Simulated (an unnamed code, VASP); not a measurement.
## Two plane-wave programs on Lu2BiN2

```
N Lu Bi
1.0
     0.00000    3.94426    0.00000
     3.94426    0.00000    0.00000
     1.97213    1.97213   -6.29805
N Lu Bi
2 2 1
Cartesian
  3.9443 1.9721 -3.1490
  1.9721 3.9443 -3.1490
  1.9721 1.9721 -1.9650
  3.9443 3.9443 -4.3331
  0.0000 0.0000 0.0000
```

Alike in both runs: task relaxation of cell and atoms; functional PBE; k mesh 5 × 5 × 5; no spin polarisation.

|  | VASP | unnamed code |
| --- | --- | --- |
| version | VASP 6.6.1 | unnamed code |
| potentials or method | VASP PAW PBE potentials, release 64 (N, Lu, Bi_d) | PAW plane waves |
| plane-wave cutoff (eV) | 600 | 420 |
| occupations | fermi-dirac, width 0.1 eV | fermi-dirac |
| valence electrons in the cell | 75 | 75 |

The unnamed code gave:

* gap on the k mesh at the Fermi level, each at its own relaxed structure (eV): none
* relaxed volume (Å³/atom): 19.39
* relaxed length of the cell vector where the two differ most in proportion (Å): 4.147

**Question.** Estimate VASP's values.

**Answer.** gap on the k mesh at the Fermi level, each at its own relaxed structure (eV): none; relaxed volume (Å³/atom): 19.44; relaxed length of the cell vector where the two differ most in proportion (Å): 4.156.

A gap of «none» marks a metal or a gap that the smearing closes.

Spin-orbit coupling is off throughout.

Cost of the runs:

- unnamed code: 66 s of wall time on 1 thread of an Arm Neoverse V2, started by `dft run input.yaml --threads 1 --pin off --max-ram 2560MiB --backend cpu --events-out ev --progress --plain --runs-dir out`.

Each time is that of a single run on a host shared with other jobs, which can slow it. The unnamed code's time covers its whole relaxation, of 10 steps. The unnamed code was a development build. These times show the scale of the cost.
